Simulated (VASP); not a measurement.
# B2PdI6 (Fm-3m) in VASP: single point with PBEsol

Aim: the single point of B2PdI6 with PBEsol.

Everything below comes from runs of VASP 6.6.1. Logs are shortened: lines on timing, memory, paths and dates and some standing lists are left out, and cuts for length are marked.

## (1) The cell of the first run

The structure is cubic, space group Fm-3m (No. 225). Conventional cell: a = 10.336 Å, b = 10.336 Å, c = 10.336 Å, α = 90.00°, β = 90.00°, γ = 90.00°. I (site symmetry 4mm) has 1 Pd at 2.46 Å within 3.2 Å. Pd (site symmetry m-3m) has 6 I at 2.46 Å within 3.2 Å. Within 4.8 Å of B (site symmetry -43m) lie 12 I at 3.66 Å and 4 Pd at 4.48 Å.

## (2) Single point, PBEsol

File INCAR:

```
ALGO = Normal
EDIFF = 1E-6
ENCUT = 500
GGA = PS
GGA_COMPAT = F
ISIF = 2
ISMEAR = -1
LASPH = T
LCHARG = T
LELF = T
LREAL = F
LVHAR = T
LWAVE = F
NBANDS = 39
NELM = 120
PREC = Accurate
SIGMA = 0.1
```

File KPOINTS:

```
k-points
0
Gamma
  6 6 6
```

File POSCAR:

```
B2PdI6
1.0
    0.0000000000      5.1679720000      5.1679720000
    5.1679720000      0.0000000000      5.1679720000
    5.1679720000      5.1679720000      0.0000000000
I Pd B
6 1 2
Direct
    0.7620000000      0.2380000000      0.2380000000
    0.2380000000      0.7620000000      0.2380000000
    0.2380000000      0.7620000000      0.7620000000
    0.7620000000      0.2380000000      0.7620000000
    0.2380000000      0.2380000000      0.7620000000
    0.7620000000      0.7620000000      0.2380000000
    0.0000000000      0.0000000000      0.0000000000
    0.2500000000      0.2500000000      0.2500000000
    0.7500000000      0.7500000000      0.7500000000
```

Potentials or basis: VASP PAW PBE potentials, release 64 (I, Pd, B).

Started as:

```
> cat potpaw_PBE.64/I/POTCAR potpaw_PBE.64/Pd/POTCAR potpaw_PBE.64/B/POTCAR > POTCAR
> mpirun -np 1 vasp_std > vasp.out
```

OUTCAR:

```text
EDIFF = 1E-6
   ENCUT = 500
   GGA = PS
   ISIF = 2
   ISMEAR = -1
   LASPH = T
   LREAL = F
   NELM = 120
   PREC = Accurate

 ion  position               nearest neighbor table
   1  0.762  0.238  0.238-   7 2.46   4 3.48   5 3.48   6 3.48   2 3.48
   2  0.238  0.762  0.238-   7 2.46   3 3.48   5 3.48   6 3.48   1 3.48
   3  0.238  0.762  0.762-   7 2.46   4 3.48   5 3.48   6 3.48   2 3.48
   4  0.762  0.238  0.762-   7 2.46   3 3.48   5 3.48   6 3.48   1 3.48
   5  0.238  0.238  0.762-   7 2.46   2 3.48   3 3.48   4 3.48   1 3.48
   6  0.762  0.762  0.238-   7 2.46   2 3.48   3 3.48   4 3.48   1 3.48
   7  0.000  0.000  0.000-   1 2.46   2 2.46   3 2.46   4 2.46   5 2.46   6 2.46
   8  0.250  0.250  0.250-
   9  0.750  0.750  0.750-

  LATTYP: Found a face centered cubic cell.
 ALAT       =    10.3359440000

  Lattice vectors:

 A1 = (   0.0000000000,   5.1679720000,   5.1679720000)
 A2 = (   5.1679720000,   0.0000000000,   5.1679720000)
 A3 = (   5.1679720000,   5.1679720000,   0.0000000000)

Analysis of symmetry for initial positions (statically):
=====================================================================
 Subroutine PRICEL returns:
 Original cell was already a primitive cell.

 Routine SETGRP: Setting up the symmetry group for a
 face centered cubic supercell.

 Subroutine GETGRP returns: Found 48 space group operations
 (whereof 48 operations were pure point group operations)
 out of a pool of 48 trial point group operations.

The static configuration has the point symmetry O_h .

Analysis of symmetry for dynamics (positions and initial velocities):
=====================================================================
 Subroutine PRICEL returns:
 Original cell was already a primitive cell.

 Routine SETGRP: Setting up the symmetry group for a
 face centered cubic supercell.

 Subroutine GETGRP returns: Found 48 space group operations
 (whereof 48 operations were pure point group operations)
 out of a pool of 48 trial point group operations.

The dynamic configuration has the point symmetry O_h .

 Subroutine INISYM returns: Found 48 space group operations
 (whereof 48 operations are pure point group operations),
 and found     1 'primitive' translations

----------------------------------------------------------------------------------------

                                     Primitive cell

  volume of cell :     276.0517

  direct lattice vectors                    reciprocal lattice vectors
     0.000000000  5.167972000  5.167972000    -0.096749750  0.096749750  0.096749750
     5.167972000  0.000000000  5.167972000     0.096749750 -0.096749750  0.096749750
     5.167972000  5.167972000  0.000000000     0.096749750  0.096749750 -0.096749750

  length of vectors
     7.308616092  7.308616092  7.308616092     0.167575483  0.167575483  0.167575483

  position of ions in fractional coordinates (direct lattice)
     0.762000000  0.238000000  0.238000000
     0.238000000  0.762000000  0.238000000
     0.238000000  0.762000000  0.762000000
     0.762000000  0.238000000  0.762000000
     0.238000000  0.238000000  0.762000000
     0.762000000  0.762000000  0.238000000
     0.000000000  0.000000000  0.000000000
     0.250000000  0.250000000  0.250000000
     0.750000000  0.750000000  0.750000000

  ion indices of the primitive-cell ions
   primitive index   ion index
                 1           1
                 2           2
                 3           3
                 4           4
                 5           5
                 6           6
                 7           7
                 8           8
                 9           9

----------------------------------------------------------------------------------------

 KPOINTS: k-points

Automatic generation of k-mesh.
 Grid dimensions read from file:
 generate k-points for:    6    6    6

 Generating k-lattice:

  Cartesian coordinates                     Fractional coordinates (reciprocal lattice)
    -0.016124958  0.016124958  0.016124958     0.166666667  0.000000000  0.000000000
     0.016124958 -0.016124958  0.016124958     0.000000000  0.166666667  0.000000000
     0.016124958  0.016124958 -0.016124958     0.000000000  0.000000000  0.166666667

  Length of vectors
     0.027929247  0.027929247  0.027929247

  Shift w.r.t. Gamma in fractional coordinates (k-lattice)
     0.000000000  0.000000000  0.000000000

 Subroutine IBZKPT returns following result:
 ===========================================

 Found     16 irreducible k-points:

 Following reciprocal coordinates:
            Coordinates               Weight
  0.000000  0.000000  0.000000      1.000000
  0.166667  0.000000  0.000000      8.000000
  0.333333  0.000000  0.000000      8.000000
  0.500000  0.000000  0.000000      4.000000
  0.166667  0.166667  0.000000      6.000000
  0.333333  0.166667  0.000000     24.000000
[... 8 lines left out ...]
 -0.333333  0.333333  0.166667     24.000000
 -0.333333  0.500000  0.166667     12.000000
   k-points           NKPTS =     16   k-points in BZ     NKDIM =     16   number of bands    NBANDS=     39
   number of dos      NEDOS =    301   number of ions     NIONS =      9
   total plane-waves  NPLWV = 157464
   dimension x,y,z NGX =    54 NGY =   54 NGZ =   54
   dimension x,y,z NGXF=   108 NGYF=  108 NGZF=  108
   ions per type =               6   1   2
   NGX,Y,Z   is equivalent  to a cutoff of  12.28, 12.28, 12.28 a.u.
   NGXF,Y,Z  is equivalent  to a cutoff of  24.57, 24.57, 24.57 a.u.
 SYSTEM =  unknown system
   PREC   = accura    normal or accurate (medium, high low for compatibility)
   ISTART =      0    job   : 0-new  1-cont  2-samecut
   ICHARG =      2    charge: 1-file 2-atom 10-const
   ISPIN  =      1    spin polarized calculation?
   LNONCOLLINEAR =      F non collinear calculations
   LSORBIT =      F    spin-orbit coupling
   LASPH  =      T    aspherical Exc in radial PAW
   ENCUT  =  500.0 eV  36.75 Ry    6.06 a.u.  13.33 13.33 13.33*2*pi/ulx,y,z
   NELM   =    120;   NELMIN=  2; NELMDL= -5     # of ELM steps
   EDIFF  = 0.1E-05   stopping-criterion for ELM
   LREAL  =      F    real-space projection
   EDIFFG = 0.1E-04   stopping-criterion for IOM
   NSW    =      0    number of steps for IOM
   IBRION =     -1    ionic relax: 0-MD 1-quasi-New 2-CG
   NFREE  =      0    steps in history (QN), initial steepest desc. (CG)
   ISIF   =      2    stress and relaxation
   ISYM   =      2    0-nonsym 1-usesym 2-fastsym
   POTIM  = 0.5000    time-step for ionic-motion
   TEBEG  =    0.0;   TEEND  =   0.0 temperature during run
   PSTRESS=    0.0 pullay stress
   NELECT =      58.0000    total number of electrons
   NUPDOWN=      -1.0000    fix difference up-down
   EMIN   =  10.00;   EMAX   =-10.00  energy-range for DOS
   EFERMI =   0.00;   METHOD = LEGACY
   ISMEAR =    -1;   SIGMA  =   0.10  broadening in eV -4-tet -1-fermi 0-gaus
   EFERMI_NEDOS =   21; number of points for ismear=-14 and -15
   IALGO  =     38    algorithm
   IMIX   =      4    mixing-type and parameters
     AMIX     =   0.40;   BMIX     =  1.00
     AMIX_MAG =   1.60;   BMIX_MAG =  1.00
  volume/ion in A,a.u.               =      30.67       206.99
  Fermi-wavevector in a.u.,A,eV,Ry     =   0.973242  1.839160 12.887429  0.947199
  Thomas-Fermi vector in A             =   2.103605
   LORBIT       =      0    0 simple, 1 ext, 2 COOP (PROOUT), +10 PAW based schemes
   GGA     = PS    functional components
   LHFCALC =     F    Hartree Fock is set to
   AEXX    =    0.0000 exact exchange contribution
   IVDW    =     0    specifies the selected vdW correction
   LEPSILON=     F    determine dielectric tensor
   LRPA    =     F    only Hartree local field effects (RPA)
 non-spin polarized calculation
  energy-cutoff  :      500.00
  volume of cell :      276.05
 maximum number of plane-waves:      7046
 NGX is ok and might be reduce to    54

 number of electron      58.0000007 magnetization

 Free energy of the ion-electron system (eV)
  ---------------------------------------------------
  ext. energy  EPLUGINS =         0.00000000
  ---------------------------------------------------
  free energy    TOTEN  =       -19.96240746 eV

  energy without entropy =      -19.86504135  energy(sigma->0) =      -19.91372440

 E-fermi :   4.2236     XC(G=0):  -9.0275

 val. band max:        4.2009084034   @ k =   0.5000   0.3333   0.0000
 cond. band min:       4.2326281774   @ k =   0.5000   0.5000   0.0000
 fundamental gap:      0.0317197739
 Fermi energy:         4.2235920610

 k-point     1 :       0.0000    0.0000    0.0000
  band No.  band energies     occupation
      1      -9.9499      2.00000
      2      -8.4917      2.00000
      3      -8.4917      2.00000
      4      -8.4917      2.00000
      5      -8.2449      2.00000
      6      -8.2449      2.00000
[... 31 lines left out ...]
     38       7.6867      0.00000
     39       9.3158      0.00000

 k-point     2 :       0.1667    0.0000    0.0000
  band No.  band energies     occupation
      1      -9.9022      2.00000
      2      -8.5783      2.00000
      3      -8.4779      2.00000
      4      -8.4779      2.00000
      5      -8.2642      2.00000
      6      -8.2642      2.00000
[... 31 lines left out ...]
     38       8.0194      0.00000
     39       9.5863      0.00000

 k-point     3 :       0.3333    0.0000    0.0000
  band No.  band energies     occupation
      1      -9.7864      2.00000
      2      -8.7687      2.00000
      3      -8.4385      2.00000
      4      -8.4385      2.00000
      5      -8.3145      2.00000
      6      -8.3145      2.00000
[... 31 lines left out ...]
     38       8.6897      0.00000
     39       9.9987      0.00000

 k-point     4 :       0.5000    0.0000    0.0000
  band No.  band energies     occupation
      1      -9.7112      2.00000
      2      -8.8797      2.00000
      3      -8.3883      2.00000
      4      -8.3883      2.00000
      5      -8.3702      2.00000
      6      -8.3702      2.00000
[... 31 lines left out ...]
     38       9.3054      0.00000
     39       9.4897      0.00000
[... 418 lines left out ...]
     38       9.5165      0.00000
     39      10.6239      0.00000

 k-point    15 :      -0.3333    0.3333    0.1667
  band No.  band energies     occupation
      1      -9.6556      2.00000
      2      -8.8119      2.00000
      3      -8.5280      2.00000
      4      -8.5226      2.00000
      5      -8.3311      2.00000
      6      -8.3127      2.00000
[... 31 lines left out ...]
     38      10.1076      0.00000
     39      10.3877      0.00000

 k-point    16 :      -0.3333    0.5000    0.1667
  band No.  band energies     occupation
      1      -9.6386      2.00000
      2      -8.7540      2.00000
      3      -8.5805      2.00000
      4      -8.5529      2.00000
      5      -8.3900      2.00000
      6      -8.2641      2.00000
[... 31 lines left out ...]
     38      10.4439      0.00000
     39      10.9750      0.00000

------------------------ aborting loop because EDIFF is reached ----------------------------------------

  FORCE on cell =-STRESS in cart. coord.  units (eV):
  Direction    XX          YY          ZZ          XY          YZ          ZX
  --------------------------------------------------------------------------------------
  -------------------------------------------------------------------------------------
  Total       10.4941635     10.4941635     10.4941635      0.0000000      0.0000000     -0.0000000
  in kB       60.9071047     60.9071047     60.9071047      0.0000000      0.0000000     -0.0000000
  external PRESSURE =      60.9071047 kB  Pullay stress =       0.0000000 kB

 VOLUME and BASIS-vectors are now :
 -----------------------------------------------------------------------------
  energy-cutoff  :      500.00
  volume of cell :      276.05
      direct lattice vectors                 reciprocal lattice vectors
     0.000000000  5.167972000  5.167972000    -0.096749750  0.096749750  0.096749750
     5.167972000  0.000000000  5.167972000     0.096749750 -0.096749750  0.096749750
     5.167972000  5.167972000  0.000000000     0.096749750  0.096749750 -0.096749750

 POSITION                                       TOTAL-FORCE (eV/Angst)
 -----------------------------------------------------------------------------------
      2.45995      5.16797      5.16797         2.739603      0.000000      0.000000
      5.16797      2.45995      5.16797         0.000000      2.739603      0.000000
      7.87599      5.16797      5.16797        -2.739603      0.000000      0.000000
      5.16797      7.87599      5.16797         0.000000     -2.739603      0.000000
      5.16797      5.16797      2.45995         0.000000      0.000000      2.739603
      5.16797      5.16797      7.87599         0.000000      0.000000     -2.739603
      0.00000      0.00000      0.00000         0.000000      0.000000      0.000000
      2.58399      2.58399      2.58399        -0.000000      0.000000      0.000000
      7.75196      7.75196      7.75196         0.000000      0.000000      0.000000
 -----------------------------------------------------------------------------------
    total drift:                                0.000000      0.000000     -0.000000

  FREE ENERGIE OF THE ION-ELECTRON SYSTEM (eV)
  ---------------------------------------------------
  free  energy   TOTEN  =       -19.9624074551 eV

  energy  without entropy=      -19.8650413459  energy(sigma->0) =      -19.91372440
```

Wall time 5 min (1 thread of Intel Xeon (Emerald Rapids), shared host); peak memory 0.47 GiB.

Results:

```
Free energy            : -19.9624 eV
Pressure               : 6.1 GPa
Largest force          : 2.740 eV/Å
Band gap on the k mesh : zero (bands 29 and 30 overlap by 0.07 eV)
```

Forces in eV/Å, atoms in the order of the input:
```
I    2.740  0.000  0.000
I    0.000  2.740  0.000
I   -2.740  0.000  0.000
I    0.000 -2.740  0.000
I    0.000  0.000  2.740
I    0.000  0.000 -2.740
Pd   0.000  0.000  0.000
B    0.000  0.000  0.000
B    0.000  0.000  0.000
```

Levels at points of the mesh, in eV from the Fermi level:
| k point | band 26 | band 27 | band 28 | band 29 | band 30 | band 31 | band 32 | band 33 |
| --- | --- | --- | --- | --- | --- | --- | --- | --- |
| (0.00, 0.00, 0.00) | -1.00 | 0.04 | 0.04 | 0.04 | 1.56 | 1.56 | 1.56 | 1.64 |
| (0.50, 0.00, 0.00) | -1.14 | -0.85 | -0.85 | -0.59 | 0.33 | 0.35 | 0.99 | 0.99 |
| (0.50, 0.50, 0.00) | -1.59 | -0.99 | -0.99 | -0.38 | 0.01 | 0.27 | 0.31 | 1.09 |

Caveat: the cell stands under pressure; the PAW data sets were made with another functional, which shifts forces and pressure a little; spin-orbit coupling is left out, which moves the levels of the heavy elements.

The gap in the log of VASP goes by the Fermi energy; the results here count the filled bands.